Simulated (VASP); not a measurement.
# Al2O3 (R-3c) in VASP: notebook, part 2 of 2

VASP 6.6.1. The steps go on from the part before.

**3. Single point, PBE**

INCAR reads:

```
ALGO = Normal
EDIFF = 1E-6
ENCUT = 600
GGA = PE
GGA_COMPAT = False
ISIF = 2
ISMEAR = -1
LASPH = True
LCHARG = False
LREAL = False
LWAVE = False
NBANDS = 35
NELM = 120
PREC = Accurate
SIGMA = 0.02
```

KPOINTS reads:

```
k-points
0
Gamma
  6 6 6
```

POSCAR reads:

```
Al2O3
1.0
    2.3802500000      1.3742379782      4.3318666667
   -2.3802500000      1.3742379782      4.3318666667
    0.0000000000     -2.7484759565      4.3318666667
Al O
4 6
Direct
    0.8521600000      0.8521600000      0.8521600000
    0.6478400000      0.6478400000      0.6478400000
    0.1478400000      0.1478400000      0.1478400000
    0.3521600000      0.3521600000      0.3521600000
    0.0566800000      0.7500000000      0.4433200000
    0.7500000000      0.4433200000      0.0566800000
    0.4433200000      0.0566800000      0.7500000000
    0.9433200000      0.2500000000      0.5566800000
    0.2500000000      0.5566800000      0.9433200000
    0.5566800000      0.9433200000      0.2500000000
```

Potentials or basis: VASP PAW PBE potentials, release 64 (Al, O).

The run is started by

```
$ cat potpaw_PBE.64/Al/POTCAR potpaw_PBE.64/O/POTCAR > POTCAR
$ mpirun -np 1 vasp_std > vasp.out
```

OUTCAR:

```text
EDIFF = 1E-6
   ENCUT = 600
   GGA = PE
   ISIF = 2
   ISMEAR = -1
   LASPH = True
   LREAL = False
   NELM = 120
   PREC = Accurate

 ion  position               nearest neighbor table
   1  0.852  0.852  0.852-   8 1.85   9 1.85  10 1.85   6 1.97   7 1.97   5 1.97   2 2.66   3 2.79
                             3 2.79   3 2.79   2 3.22   2 3.22   2 3.22
   2  0.648  0.648  0.648-   9 1.85   8 1.85  10 1.85   5 1.97   7 1.97   6 1.97   1 2.66   4 2.79
                             4 2.79   4 2.79   1 3.22   1 3.22   1 3.22
   3  0.148  0.148  0.148-   5 1.85   6 1.85   7 1.85   9 1.97  10 1.97   8 1.97   4 2.66   1 2.79
                             1 2.79   1 2.79   4 3.22   4 3.22   4 3.22
   4  0.352  0.352  0.352-   6 1.85   5 1.85   7 1.85   8 1.97  10 1.97   9 1.97   3 2.66   2 2.79
                             2 2.79   2 2.79   3 3.22   3 3.22   3 3.22
   5  0.057  0.750  0.443-   3 1.85   4 1.85   2 1.97   1 1.97
   6  0.750  0.443  0.057-   4 1.85   3 1.85   1 1.97   2 1.97
   7  0.443  0.057  0.750-   3 1.85   4 1.85   1 1.97   2 1.97
   8  0.943  0.250  0.557-   1 1.85   2 1.85   4 1.97   3 1.97
   9  0.250  0.557  0.943-   2 1.85   1 1.85   3 1.97   4 1.97
[... 218 lines left out ...]
      6     -10.1778      2.00000
[... 901 lines left out ...]
     34      19.5639      0.00000
     35      19.7117      0.00000

 [... further k-points ...]

------------------------ aborting loop because EDIFF is reached ----------------------------------------

  FORCE on cell =-STRESS in cart. coord.  units (eV):
  Direction    XX          YY          ZZ          XY          YZ          ZX
  --------------------------------------------------------------------------------------
  -------------------------------------------------------------------------------------
  Total        3.7504415      3.7504415      3.4145802      0.0000000     -0.0000000      0.0000000
  in kB       70.6776549     70.6776549     64.3482950      0.0000000     -0.0000000      0.0000000
  external PRESSURE =      68.5678682 kB  Pullay stress =       0.0000000 kB

 VOLUME and BASIS-vectors are now :
 -----------------------------------------------------------------------------
  energy-cutoff  :      600.00
  volume of cell :       85.02
      direct lattice vectors                 reciprocal lattice vectors
     2.380250000  1.374237978  4.331866667     0.210061968  0.121279334  0.076949121
    -2.380250000  1.374237978  4.331866667    -0.210061968  0.121279334  0.076949121
     0.000000000 -2.748475957  4.331866667     0.000000000 -0.242558668  0.076949121

 POSITION                                       TOTAL-FORCE (eV/Angst)
 -----------------------------------------------------------------------------------
      0.00000     -0.00000     11.07433        -0.000000      0.000000     -0.027609
      0.00000     -0.00000      8.41907        -0.000000     -0.000000      0.027609
      0.00000     -0.00000      1.92127        -0.000000     -0.000000      0.027609
      0.00000     -0.00000      4.57653        -0.000000      0.000000     -0.027609
     -1.65027     -0.10988      5.41483        -0.013789     -0.023884     -0.000000
      0.72998      1.48412      5.41483        -0.013789      0.023884     -0.000000
      0.92030     -1.37424      5.41483         0.027579      0.000000     -0.000000
      1.65027      0.10988      7.58077         0.013789      0.023884     -0.000000
     -0.72998     -1.48412      7.58077         0.013789     -0.023884     -0.000000
     -0.92030      1.37424      7.58077        -0.027579      0.000000     -0.000000
 -----------------------------------------------------------------------------------
    total drift:                               -0.000000      0.000000     -0.000000

  FREE ENERGIE OF THE ION-ELECTRON SYSTEM (eV)
  ---------------------------------------------------
  free  energy   TOTEN  =       -74.7732324473 eV

  energy  without entropy=      -74.7732324473  energy(sigma->0) =      -74.77323245
```

OSZICAR:

```text
N       E                     dE             d eps       ncg     rms          rms(c)
DAV:   1     0.249458229345E+03    0.24946E+03   -0.27636E+04  2240   0.147E+03
DAV:   2    -0.686084285693E+02   -0.31807E+03   -0.30682E+03  2903   0.300E+02
DAV:   3    -0.827105397703E+02   -0.14102E+02   -0.14050E+02  2893   0.639E+01
DAV:   4    -0.828222645276E+02   -0.11172E+00   -0.11166E+00  2768   0.654E+00
DAV:   5    -0.828236051339E+02   -0.13406E-02   -0.13404E-02  2811   0.720E-01    0.176E+01
DAV:   6    -0.747127551054E+02    0.81109E+01   -0.28260E+01  2730   0.285E+01    0.598E+00
DAV:   7    -0.747505135642E+02   -0.37758E-01   -0.85236E-01  2669   0.459E+00    0.330E+00
DAV:   8    -0.747688545398E+02   -0.18341E-01   -0.85851E-02  2666   0.227E+00    0.687E-01
DAV:   9    -0.747726125176E+02   -0.37580E-02   -0.21742E-02  2928   0.797E-01    0.316E-01
DAV:  10    -0.747732686904E+02   -0.65617E-03   -0.79835E-04  2471   0.169E-01    0.728E-02
DAV:  11    -0.747732301495E+02    0.38541E-04   -0.35375E-04  2848   0.107E-01    0.225E-02
DAV:  12    -0.747732329335E+02   -0.27840E-05   -0.19443E-05  2586   0.266E-02    0.564E-03
DAV:  13    -0.747732324473E+02    0.48622E-06   -0.31957E-06  2768   0.995E-03
   1 F= -.74773232E+02 E0= -.74773232E+02  d E =-.574653E-11
```

Run time: 2.4 min. Hardware: 1 thread of Intel Xeon (Emerald Rapids), shared host; peak memory 0.29 GiB.

Results:

- Free energy: -74.7732 eV
- Pressure: 6.9 GPa
- Largest force: 0.028 eV/Å
- Band gap on the k mesh: 6.22 eV

Forces in eV/Å, atoms in the order of the input:
```
Al   0.000  0.000 -0.028
Al   0.000  0.000  0.028
Al   0.000  0.000  0.028
Al   0.000  0.000 -0.028
O   -0.014 -0.024  0.000
O   -0.014  0.024  0.000
O    0.028  0.000  0.000
O    0.014  0.024  0.000
O    0.014 -0.024  0.000
O   -0.028  0.000  0.000
```

Levels at points of the mesh, in eV from the valence-band top:
```
           k point  band 21  band 22  band 23  band 24  band 25  band 26  band 27  band 28
(0.00, 0.00, 0.00)    -0.50    -0.04    -0.04     0.00     6.22     9.14    10.73    11.52
(0.50, 0.00, 0.00)    -0.91    -0.91    -0.27    -0.27     9.47     9.47     9.63     9.63
(0.50, 0.50, 0.00)    -1.03    -0.92    -0.74    -0.26     9.64     9.72     9.93    10.40
(0.50, 0.50, 0.50)    -0.38    -0.38    -0.38    -0.38     8.67     8.67    11.08    11.08
```

Caveat: the cell stands under pressure. A k mesh can miss the band edges.
